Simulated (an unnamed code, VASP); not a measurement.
## Two plane-wave programs on MgSe

```
Mg Se
1.0
     0.00000    2.94429    2.94429
     2.94429    0.00000    2.94429
     2.94429    2.94429    0.00000
Mg Se
1 1
Direct
  0.00000 0.00000 0.00000
  0.25000 0.25000 0.25000
```

Change from the starting cell: strained cell.

Alike in both runs: functional r2SCAN; k mesh 6 × 6 × 6; occupations gaussian, width 0.02 eV; no spin polarisation.

The unnamed code relaxed the structure, and its values are those at the end. VASP's run is a single point on that final structure, the one shown.

|  | VASP | unnamed code |
| --- | --- | --- |
| version | VASP 6.6.1 | unnamed code |
| potentials or method | VASP PAW PBE potentials, release 64 (Mg, Se), cutoff 660 eV | scalar-relativistic, plane waves, PAW |
| valence electrons in the cell | 8 | 26 |

The unnamed code gave:

- gap on the k mesh at the Fermi level (eV): 3.48
- least direct gap on the mesh (eV): 3.48
- pressure (GPa): 1.6

Question: What did VASP give for the same quantities?

Answer: gap on the k mesh at the Fermi level (eV): 3.46; least direct gap on the mesh (eV): 3.46; pressure (GPa): 1.4.

VASP's potentials were made for PBE, not for r2SCAN. VASP's potentials hold 8 valence electrons a cell and the unnamed code's 26, so a difference there can come from the potentials and not from the codes. The unnamed code's warnings: stress scf threshold loose.

Run times:

- unnamed code: 2.2 s of wall time on 4 threads of an Intel Xeon Platinum 8488C (Sapphire Rapids), started by `dft run input.yaml --threads 4 --pin off --max-ram 10240MiB --backend cpu --events-out ev --progress --plain --runs-dir out`.

Each time is that of a single run on a host shared with other jobs, which can slow it. The unnamed code's time covers its whole relaxation. The unnamed code was a development build.
